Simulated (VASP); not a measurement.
Here is a VASP 6.6.1 calculation.

Contents of INCAR:

```
SYSTEM = PbS
  PREC = Accurate
  ENCUT = 520
  EDIFF = 1E-6
  ISMEAR = -1
  SIGMA = 0.01
  LREAL = .False.
  LASPH = .True.
  NELM = 80
  ALGO = Normal
  ISIF = 2
  LWAVE = .False.
  LCHARG = .False.
  GGA = PE
  IBRION = 2
  NSW = 80
  EDIFFG = -0.02
  KPAR = 4
```

File KPOINTS:

```
regular mesh
0
Gamma
  8 8 3
  0 0 0
```

POSCAR

```
PbS
1.0
    2.9405000000     -2.9000000000      0.0000000000
    2.9405000000      2.9000000000      0.0000000000
   -1.0800549142      0.0000000000     11.7092938464
Pb S
2 2
Direct
    0.7756000000      0.7756000000      0.6363800000
    0.2244000000      0.2244000000      0.3636200000
    0.2684000000      0.2684000000      0.5986000000
    0.7316000000      0.7316000000      0.4014000000
```

Potentials or basis: VASP PAW PBE potentials, release 64 (Pb_d, S).

Launch:

```bash
$ cat potpaw_PBE.64/Pb_d/POTCAR potpaw_PBE.64/S/POTCAR > POTCAR
$ mpirun -np 4 vasp_std > vasp.out
```

(1) Estimate the energy gained by relaxing.

(2) Predict the band gap on the k mesh.

Answers

(1) 11.6 meV/atom.

(2) 1.55 eV (least direct gap 1.83 eV).

Caveat: there is no dipole correction, which matters where the two faces differ; spin-orbit coupling is left out, which moves the levels of the heavy elements.

Timing: the PBE relaxation behind this (4 atoms in its input) took 5.1 min of wall time on 4 MPI ranks of Intel Xeon 6975P-C (Granite Rapids). The host was shared with other jobs, which can slow a run.
